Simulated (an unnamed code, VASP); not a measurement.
One calculation of Ge, two programs

Contents of INCAR:

```
  PREC = Accurate
  ENCUT = 500
  EDIFF = 1E-6
  ISMEAR = 0
  SIGMA = 0.15
  LREAL = F
  LASPH = T
  NELM = 120
  ALGO = Normal
  ISIF = 2
  LWAVE = F
  LCHARG = F
  NBANDS = 21
  GGA_COMPAT = F
```

The input KPOINTS:

```
Automatic mesh
0
Gamma
  20 20 20
```

POSCAR

```
Ge
1.0
   -2.5744897190      2.5744897190      1.3974126432
    2.5744897190     -2.5744897190      1.3974126432
    2.5744897190      2.5744897190     -1.3974126432
Ge
2
Direct
    0.2500000000      0.7500000000      0.5000000000
    0.5000000000      0.5000000000      0.0000000000
```

Input for the unnamed code:

```yaml
crystal:
  lattice:
    - [-2.574489719, 2.574489719, 1.3974126432]
    - [2.574489719, -2.574489719, 1.3974126432]
    - [2.574489719, 2.574489719, -1.3974126432]
  atoms:
    - { symbol: Ge, position: [0.25, 0.75, 0.5] }
    - { symbol: Ge, position: [0.5, 0.5, 0.0] }
basis:
  ecutwfc: 420
kpoints:
  mp_grid: { grid: [20, 20, 20] }
hamiltonian:
  xc: lda
scf:
  occupations: { method: gaussian, width: 0.15 }
output:
  forces: true
  stress: true
  eigenvalues: true
```

Alike in both runs: task single point; functional LDA; k mesh 20 × 20 × 20; occupations gaussian, width 0.15 eV; no spin polarisation.

```csv
,VASP,unnamed code
version,VASP 6.6.1,unnamed code
potentials or method,"VASP PAW LDA potentials, release 64 (Ge_d)","scalar-relativistic, plane waves, PAW"
plane-wave cutoff (eV),500,420
valence electrons in the cell,28,28
```

|  | VASP | unnamed code | unnamed code less VASP |
| --- | --- | --- | --- |
| gap on the k mesh at the Fermi level (eV) | none | none | - |
| pressure (GPa) | -2.6 | -2.6 | +0.05 |
| traceless stress, the component that is largest in VASP (GPa) | 0.66 | 0.64 | -0.014 |

LDA's correlation is that of Perdew and Zunger in VASP and of Perdew and Wang (1992) in the unnamed code. A gap of «none» marks a metal or a gap that the smearing closes.

Cost of the runs:

- unnamed code: 26 s of wall time on 1 thread (processor not recorded), started by `dft run input.yaml --threads 1 --pin off --max-ram 1228MiB --backend cpu --events-out ev --progress --plain --runs-dir out`.

Each time is that of a single run on a host shared with other jobs, which can slow it. A run may also have computed things that aren't shown. The unnamed code was a development build.
